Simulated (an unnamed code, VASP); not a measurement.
Cs: VASP beside the unnamed code

The input INCAR:

```
SYSTEM = Cs
PREC = Accurate
ENCUT = 520
EDIFF = 1E-8
ISMEAR = -1
SIGMA = 0.08
LREAL = .FALSE.
LASPH = .TRUE.
NELM = 80
ALGO = Normal
ISIF = 2
LWAVE = .FALSE.
LCHARG = .FALSE.
GGA = CA
LEFG = .TRUE.
NBANDS = 10
```

Contents of KPOINTS:

```
Automatic mesh
0
G
  8 8 8
  0 0 0
```

The input POSCAR:

```
Cs
1.0
    0.1579334296      4.0273024548      4.0273024548
    4.0273024548      0.1579334296      4.0273024548
    4.0273024548      4.0273024548      0.1579334296
Cs
1
Direct
    0.0000000000      0.0000000000      0.0000000000
```

Input for the unnamed code:

```yaml
crystal:
  lattice:
    - [0.1579334296, 4.0273024548, 4.0273024548]
    - [4.0273024548, 0.1579334296, 4.0273024548]
    - [4.0273024548, 4.0273024548, 0.1579334296]
  atoms:
    - { symbol: Cs, position: [0.0, 0.0, 0.0] }
kpoints:
  mp_grid: { grid: [8, 8, 8] }
scf:
  occupations: { method: fermi_dirac, width: 0.08 }
hamiltonian:
  xc: lda
  pseudopotentials: { kind: paw }
output:
  forces: true
  stress: true
  eigenvalues: true
  efg: { contact_densities: true }
```

Change from the starting cell: equal xy, yz and zx shear strains of +4 %, PAW files.

Alike in both runs: task electric field gradients; functional LDA; k mesh 8 × 8 × 8; occupations fermi-dirac, width 0.08 eV; no spin polarisation.

```csv
,VASP,unnamed code
version,VASP 6.6.1,unnamed code
potentials or method,"VASP PAW LDA potentials, release 64 (Cs_sv)","PAW with the unnamed code's default frozen-core files, scalar-relativistic"
plane-wave cutoff (eV),520,420
valence electrons in the cell,9,9
```

```tsv
	VASP	unnamed code	unnamed code less VASP
pressure (GPa)	-0.4	-0.4	+0.01
size of Vzz on the site where it differs most (V/Å²)	1.8	1.7	-0.09
```

LDA's correlation is that of Perdew and Zunger in VASP and of Perdew and Wang (1992) in the unnamed code.

Spin-orbit coupling is off throughout.

Time and hardware:

|  | VASP | unnamed code |
| --- | --- | --- |
| wall time | not given | 4.2 s |
| run on | 1 core | 1 thread |
| processor | Intel Xeon Platinum 8259CL (Skylake/Cascade Lake) | not recorded |
| launch command | `mpirun -np 1 vasp_std > vasp.out` | `dft run input.yaml --threads 1 --pin off --max-ram 2048MiB --backend cpu --events-out ev --progress --plain --runs-dir out` |

Each time is that of a single run on a shared host, so it is rough. A time includes anything else that the run computed. The unnamed code was a development build.
